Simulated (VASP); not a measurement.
Wanted: the native input for a VASP 6.6.1 run.

- Task: single point
- Functional: PBE
- Potentials or basis: VASP PAW PBE potentials, release 64 (Rb_sv, Sb, Ta_pv)
- Cutoff: 400 eV
- k mesh: 7 × 7 × 7
- Occupations: fermi-dirac, width 0.1 eV
- Spin: no spin polarisation
- Dipole correction: no
- k mesh for the DOS: 11 × 11 × 11
- Occupations for the DOS: tetrahedron
- Further INCAR settings: ALGO = Normal; EDIFF = 1e-06; NBANDS = 26

Crystal: RbTaSb3.

```
CELL_PARAMETERS angstrom
4.99762 0.00000 0.00000
0.00000 4.99762 0.00000
0.00000 0.00000 4.99762
ATOMIC_POSITIONS crystal
Rb 0.00000 0.00000 0.00000
Sb 0.50000 0.50000 0.00000
Sb 0.00000 0.50000 0.50000
Sb 0.50000 0.00000 0.50000
Ta 0.50000 0.50000 0.50000
```

One way to write it, as run:

POSCAR

```
RbTaSb3
1.0
    4.9976220000      0.0000000000      0.0000000000
    0.0000000000      4.9976220000      0.0000000000
    0.0000000000      0.0000000000      4.9976220000
Rb Sb Ta
1 3 1
Direct
    0.0000000000      0.0000000000      0.0000000000
    0.5000000000      0.5000000000      0.0000000000
    0.0000000000      0.5000000000      0.5000000000
    0.5000000000      0.0000000000      0.5000000000
    0.5000000000      0.5000000000      0.5000000000
```

INCAR.step1

```
SYSTEM = RbTaSb3
ALGO = Normal
EDIFF = 1E-6
ENCUT = 400
GGA = PE
GGA_COMPAT = .FALSE.
ISIF = 2
ISMEAR = -1
LASPH = .TRUE.
LCHARG = .TRUE.
LMAXMIX = 4
LORBIT = 11
LREAL = .FALSE.
LWAVE = .FALSE.
NBANDS = 26
NEDOS = 2001
NELM = 120
PREC = Accurate
SIGMA = 0.1
```

KPOINTS.step1

```
k-points
0
G
  7 7 7
  0 0 0
```

INCAR.step2

```
SYSTEM = RbTaSb3
ALGO = Normal
EDIFF = 1E-6
ENCUT = 400
GGA = PE
GGA_COMPAT = .FALSE.
ICHARG = 11
ISIF = 2
ISMEAR = -5
LASPH = .TRUE.
LCHARG = .FALSE.
LMAXMIX = 4
LORBIT = 10
LREAL = .FALSE.
LWAVE = .FALSE.
NBANDS = 26
NEDOS = 2001
NELM = 120
PREC = Accurate
SIGMA = 0.1
```

KPOINTS.step2

```
k-points
0
G
  11 11 11
  0 0 0
```

Potentials or basis: VASP PAW PBE potentials, release 64 (Rb_sv, Sb, Ta_pv).

Command:

```console
$ cat potpaw_PBE.64/Rb_sv/POTCAR potpaw_PBE.64/Sb/POTCAR potpaw_PBE.64/Ta_pv/POTCAR > POTCAR
$ cp INCAR.step1 INCAR
$ cp KPOINTS.step1 KPOINTS
$ mpirun -np 1 vasp_std > vasp.out
$ cp INCAR.step2 INCAR
$ cp KPOINTS.step2 KPOINTS
$ mpirun -np 1 vasp_std > vasp.out
```

It gave:

```json
{
 "Valence electrons inside the program's atomic spheres": "Rb 7.36; Sb 2.60; Ta 9.41"
}
```

Caveat: an odd number of electrons without spin polarisation forces a metal; a magnetic or distorted state may lie lower.

Wall time 92 s on 1 thread of Intel(R) Xeon(R) Platinum 8259CL CPU @ 2.50GHz (Skylake/Cascade Lake), on a shared host, peak memory 0.27 GiB.
